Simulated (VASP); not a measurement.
# As in VASP: single point with LDA

Aim: the single point of As with LDA.

Program: VASP 6.6.1. These are calculated values, not measurements. Logs are shortened: lines on timing, memory, paths and dates and some standing lists are left out, and cuts for length are marked.

## (1) The cell of the first run

The cell holds a slab with vacuum, 2 atoms: a = 3.513 Å, b = 3.513 Å, c = 23.623 Å, α = 90.00°, β = 90.00°, γ = 120.00°.

## (2) Single point, LDA

INCAR reads:

```
SYSTEM = As
ALGO = Normal ; DIPOL = 0.5 0.5 0.649
EDIFF = 1E-6 ; ENCUT = 400
GGA_COMPAT = .False. ; IDIPOL = 3
ISIF = 2 ; ISMEAR = 0
LASPH = .True. ; LCHARG = .True.
LDIPOL = .True. ; LELF = .True.
LREAL = .False. ; LVACPOTAV = .True.
LVHAR = .True. ; LWAVE = .False.
NBANDS = 22 ; NELM = 120
NELMDL = -8 ; PREC = Accurate
SIGMA = 0.04
```

KPOINTS reads:

```
k-points
0
Gamma
  12 12 1
  0 0 0
```

POSCAR reads:

```
As
1.0
    3.5128968289      0.0000000000      0.0000000000
   -1.7564484144      3.0422578947      0.0000000000
    0.0000000000      0.0000000000     23.6230301337
As
2
Direct
    0.3333333333      0.6666666667      0.6185647108
    0.6666666667      0.3333333333      0.6794335182
```

Potentials or basis: VASP PAW LDA potentials, release 64 (As_d).

Command:

```console
$ cat potpaw_LDA.64/As_d/POTCAR > POTCAR
$ mpirun -np 1 vasp_std > vasp.out
```

OUTCAR:

```text
SYSTEM = As
   EDIFF = 1E-6
   ENCUT = 400
   ISIF = 2
   ISMEAR = 0
   LASPH = .True.
   LREAL = .False.
   NELM = 120
   NELMDL = -8
   PREC = Accurate

 ion  position               nearest neighbor table
   1  0.333  0.667  0.619-   2 2.49   2 2.49   2 2.49
   2  0.667  0.333  0.679-   1 2.49   1 2.49   1 2.49

  LATTYP: Found a hexagonal cell.
 ALAT       =     3.5128968289
 C/A-ratio  =     6.7246581053

  Lattice vectors:

 A1 = (   3.5128968289,   0.0000000000,   0.0000000000)
 A2 = (  -1.7564484144,   3.0422578947,   0.0000000000)
 A3 = (   0.0000000000,   0.0000000000,  23.6230301337)

Analysis of symmetry for initial positions (statically):
=====================================================================
 Subroutine PRICEL returns:
 Original cell was already a primitive cell.

 Routine SETGRP: Setting up the symmetry group for a
 hexagonal supercell.

 Subroutine GETGRP returns: Found 12 space group operations
 (whereof  6 operations were pure point group operations)
 out of a pool of 24 trial point group operations.

The static configuration has the point symmetry C_3v.
 The point group associated with its full space group is D_3d.

Analysis of symmetry for dynamics (positions and initial velocities):
=====================================================================
 Subroutine PRICEL returns:
 Original cell was already a primitive cell.

 Routine SETGRP: Setting up the symmetry group for a
 hexagonal supercell.

 Subroutine GETGRP returns: Found 12 space group operations
 (whereof  6 operations were pure point group operations)
 out of a pool of 24 trial point group operations.

The dynamic configuration has the point symmetry C_3v.
 The point group associated with its full space group is D_3d.

 Subroutine INISYM returns: Found 12 space group operations
 (whereof  6 operations are pure point group operations),
 and found     1 'primitive' translations

----------------------------------------------------------------------------------------

                                     Primitive cell

  volume of cell :     252.4626

  direct lattice vectors                    reciprocal lattice vectors
     3.512896829  0.000000000  0.000000000     0.284665348  0.164351616  0.000000000
    -1.756448414  3.042257895  0.000000000     0.000000000  0.328703231  0.000000000
     0.000000000  0.000000000 23.623030134     0.000000000  0.000000000  0.042331572

  length of vectors
     3.512896829  3.512896829 23.623030134     0.328703231  0.328703231  0.042331572

  position of ions in fractional coordinates (direct lattice)
     0.333333333  0.666666667  0.618564711
     0.666666667  0.333333333  0.679433518

  ion indices of the primitive-cell ions
   primitive index   ion index
                 1           1
                 2           2

----------------------------------------------------------------------------------------

 KPOINTS: k-points

Automatic generation of k-mesh.
 Grid dimensions read from file:
 generate k-points for:   12   12    1

 Generating k-lattice:

  Cartesian coordinates                     Fractional coordinates (reciprocal lattice)
     0.023722112  0.013695968  0.000000000     0.083333333  0.000000000  0.000000000
     0.000000000  0.027391936  0.000000000     0.000000000  0.083333333  0.000000000
     0.000000000  0.000000000  0.042331572     0.000000000  0.000000000  1.000000000

  Length of vectors
     0.027391936  0.027391936  0.042331572

  Shift w.r.t. Gamma in fractional coordinates (k-lattice)
     0.000000000  0.000000000  0.000000000

 Subroutine IBZKPT returns following result:
 ===========================================

 Found     19 irreducible k-points:

 Following reciprocal coordinates:
            Coordinates               Weight
  0.000000  0.000000  0.000000      1.000000
  0.083333  0.000000  0.000000      6.000000
  0.166667 -0.000000  0.000000      6.000000
  0.250000  0.000000  0.000000      6.000000
  0.333333  0.000000  0.000000      6.000000
  0.416667 -0.000000  0.000000      6.000000
[... 11 lines left out ...]
  0.333333  0.250000  0.000000     12.000000
  0.333333  0.333333  0.000000      2.000000
   k-points           NKPTS =     19   k-points in BZ     NKDIM =     19   number of bands    NBANDS=     22
   number of dos      NEDOS =    301   number of ions     NIONS =      2
   total plane-waves  NPLWV =  92160
   dimension x,y,z NGX =    24 NGY =   24 NGZ =  160
   dimension x,y,z NGXF=    48 NGYF=   48 NGZF=  320
   ions per type =               2
   NGX,Y,Z   is equivalent  to a cutoff of  11.36, 11.36, 11.26 a.u.
   NGXF,Y,Z  is equivalent  to a cutoff of  22.72, 22.72, 22.52 a.u.
 SYSTEM =  As
   PREC   = accura    normal or accurate (medium, high low for compatibility)
   ISTART =      0    job   : 0-new  1-cont  2-samecut
   ICHARG =      2    charge: 1-file 2-atom 10-const
   ISPIN  =      1    spin polarized calculation?
   LNONCOLLINEAR =      F non collinear calculations
   LSORBIT =      F    spin-orbit coupling
   LASPH  =      T    aspherical Exc in radial PAW
   ENCUT  =  400.0 eV  29.40 Ry    5.42 a.u.   5.73  5.73 38.52*2*pi/ulx,y,z
   NELM   =    120;   NELMIN=  2; NELMDL= -8     # of ELM steps
   EDIFF  = 0.1E-05   stopping-criterion for ELM
   LREAL  =      F    real-space projection
   EDIFFG = 0.1E-04   stopping-criterion for IOM
   NSW    =      0    number of steps for IOM
   IBRION =     -1    ionic relax: 0-MD 1-quasi-New 2-CG
   NFREE  =      0    steps in history (QN), initial steepest desc. (CG)
   ISIF   =      2    stress and relaxation
   ISYM   =      2    0-nonsym 1-usesym 2-fastsym
   POTIM  = 0.5000    time-step for ionic-motion
   TEBEG  =    0.0;   TEEND  =   0.0 temperature during run
   PSTRESS=    0.0 pullay stress
   NELECT =      30.0000    total number of electrons
   NUPDOWN=      -1.0000    fix difference up-down
   EMIN   =  10.00;   EMAX   =-10.00  energy-range for DOS
   EFERMI =   0.00;   METHOD = LEGACY
   ISMEAR =     0;   SIGMA  =   0.04  broadening in eV -4-tet -1-fermi 0-gaus
   EFERMI_NEDOS =   21; number of points for ismear=-14 and -15
   IALGO  =     38    algorithm
   IMIX   =      4    mixing-type and parameters
     AMIX     =   0.40;   BMIX     =  1.00
     AMIX_MAG =   1.60;   BMIX_MAG =  1.00
  volume/ion in A,a.u.               =     126.23       851.85
  Fermi-wavevector in a.u.,A,eV,Ry     =   0.804852  1.520950  8.813682  0.647787
  Thomas-Fermi vector in A             =   1.912987
   LORBIT       =      0    0 simple, 1 ext, 2 COOP (PROOUT), +10 PAW based schemes
   GGA     = CA    functional components
   LHFCALC =     F    Hartree Fock is set to
   AEXX    =    0.0000 exact exchange contribution
   IVDW    =     0    specifies the selected vdW correction
   LEPSILON=     F    determine dielectric tensor
   LRPA    =     F    only Hartree local field effects (RPA)
 non-spin polarized calculation
 Gauss-broadening in eV      SIGMA  =   0.04
  energy-cutoff  :      400.00
  volume of cell :      252.46
 maximum number of plane-waves:      4603
 NGX is ok and might be reduce to    24

 dipolmoment           0.000000      0.000000     -0.000000 electrons x Angstroem

 number of electron      29.9999964 magnetization

 dipolmoment           0.000000      0.000000      0.000002 electrons x Angstroem

 Free energy of the ion-electron system (eV)
  ---------------------------------------------------
  ext. energy  EPLUGINS =         0.00000000
  ---------------------------------------------------
  free energy    TOTEN  =       -10.45241736 eV

  energy without entropy =      -10.45241736  energy(sigma->0) =      -10.45241736

 E-fermi :  -3.4805     XC(G=0):  -2.4683

 val. band max:       -3.7562989096   @ k =   0.0000   0.0000   0.0000
 cond. band min:      -2.5870463379   @ k =   0.3333   0.0000   0.0000
 fundamental gap:      1.1692525718
 Fermi energy:        -3.4804962491

 k-point     1 :       0.0000    0.0000    0.0000
  band No.  band energies     occupation
      1     -39.3618      2.00000
      2     -39.3618      2.00000
      3     -39.3186      2.00000
      4     -39.3186      2.00000
      5     -39.2794      2.00000
      6     -39.2458      2.00000
[... 14 lines left out ...]
     21       1.6575      0.00000
     22       2.0262      0.00000

 k-point     2 :       0.0833    0.0000    0.0000
  band No.  band energies     occupation
      1     -39.3615      2.00000
      2     -39.3597      2.00000
      3     -39.3183      2.00000
      4     -39.3170      2.00000
      5     -39.2787      2.00000
      6     -39.2469      2.00000
[... 14 lines left out ...]
     21       1.7703      0.00000
     22       2.1461      0.00000

 k-point     3 :       0.1667   -0.0000    0.0000
  band No.  band energies     occupation
      1     -39.3606      2.00000
      2     -39.3534      2.00000
      3     -39.3172      2.00000
      4     -39.3125      2.00000
      5     -39.2769      2.00000
      6     -39.2500      2.00000
[... 14 lines left out ...]
     21       2.1027      0.00000
     22       2.4805      0.00000

 k-point     4 :       0.2500    0.0000    0.0000
  band No.  band energies     occupation
      1     -39.3592      2.00000
      2     -39.3441      2.00000
      3     -39.3152      2.00000
      4     -39.3056      2.00000
      5     -39.2740      2.00000
      6     -39.2549      2.00000
[... 14 lines left out ...]
     21       2.6375      0.00000
     22       2.9810      0.00000

 k-point     5 :       0.3333    0.0000    0.0000
  band No.  band energies     occupation
      1     -39.3578      2.00000
      2     -39.3346      2.00000
      3     -39.3104      2.00000
      4     -39.2971      2.00000
      5     -39.2713      2.00000
      6     -39.2615      2.00000
[... 292 lines left out ...]
 k-point    17 :       0.2500    0.2500    0.0000
  band No.  band energies     occupation
      1     -39.3574      2.00000
      2     -39.3169      2.00000
      3     -39.3068      2.00000
      4     -39.2875      2.00000
      5     -39.2769      2.00000
      6     -39.2658      2.00000
[... 14 lines left out ...]
     21       4.2651      0.00000
     22       4.6188      0.00000

 k-point    18 :       0.3333    0.2500    0.0000
  band No.  band energies     occupation
      1     -39.3570      2.00000
      2     -39.3109      2.00000
      3     -39.2994      2.00000
      4     -39.2879      2.00000
      5     -39.2776      2.00000
      6     -39.2664      2.00000
[... 14 lines left out ...]
     21       4.6575      0.00000
     22       5.3347      0.00000

 k-point    19 :       0.3333    0.3333    0.0000
  band No.  band energies     occupation
      1     -39.3570      2.00000
      2     -39.3009      2.00000
      3     -39.3009      2.00000
      4     -39.2958      2.00000
      5     -39.2676      2.00000
      6     -39.2676      2.00000
[... 14 lines left out ...]
     21       5.1642      0.00000
     22       6.0504      0.00000

------------------------ aborting loop because EDIFF is reached ----------------------------------------

  FORCE on cell =-STRESS in cart. coord.  units (eV):
  Direction    XX          YY          ZZ          XY          YZ          ZX
  --------------------------------------------------------------------------------------
  -------------------------------------------------------------------------------------
  Total       -0.3525189     -0.3525189     -1.0568851     -0.0000000      0.0000000      0.0000000
  in kB       -2.2371544     -2.2371544     -6.7072010     -0.0000000      0.0000000      0.0000000
  external PRESSURE =      -3.7271700 kB  Pullay stress =       0.0000000 kB

 VOLUME and BASIS-vectors are now :
 -----------------------------------------------------------------------------
  energy-cutoff  :      400.00
  volume of cell :      252.46
      direct lattice vectors                 reciprocal lattice vectors
     3.512896829  0.000000000  0.000000000     0.284665348  0.164351616  0.000000000
    -1.756448414  3.042257895  0.000000000     0.000000000  0.328703231  0.000000000
     0.000000000  0.000000000 23.623030134     0.000000000  0.000000000  0.042331572

 POSITION                                       TOTAL-FORCE (eV/Angst)
 -----------------------------------------------------------------------------------
     -0.00000      2.02817     14.61237        -0.000000     -0.000000      0.685692
      1.75645      1.01409     16.05028         0.000000      0.000000     -0.685692
 -----------------------------------------------------------------------------------
    total drift:                                0.000000     -0.000000      0.000106

  FREE ENERGIE OF THE ION-ELECTRON SYSTEM (eV)
  ---------------------------------------------------
  free  energy   TOTEN  =       -10.4524173610 eV

  energy  without entropy=      -10.4524173610  energy(sigma->0) =      -10.45241736

 vacuum level on the upper side and lower side of the slab         1.411         1.411
```

It took 86 s on 1 thread of AMD EPYC 7R13 (Zen 3), shared host; peak memory 0.21 GiB.

Results:

```
Free energy            : -10.4524 eV
Largest force          : 0.686 eV/Å
Band gap on the k mesh : 1.17 eV (least direct gap 2.01 eV)
```

Forces on the atoms (eV/Å):
```
As   0.000  0.000  0.686
As   0.000  0.000 -0.686
```

Levels at points of the mesh, in eV from the valence-band top:
| k point | band 11 | band 12 | band 13 | band 14 | band 15 | band 16 | band 17 | band 18 | band 19 | band 20 |
| --- | --- | --- | --- | --- | --- | --- | --- | --- | --- | --- |
| (0.00, 0.00, 0.00) | -14.10 | -7.81 | -1.24 | 0.00 | 0.00 | 2.01 | 3.39 | 3.39 | 4.61 | 4.89 |
| (0.50, 0.00, 0.00) | -11.47 | -9.50 | -3.95 | -2.13 | -2.04 | 1.71 | 2.51 | 4.20 | 5.75 | 8.10 |
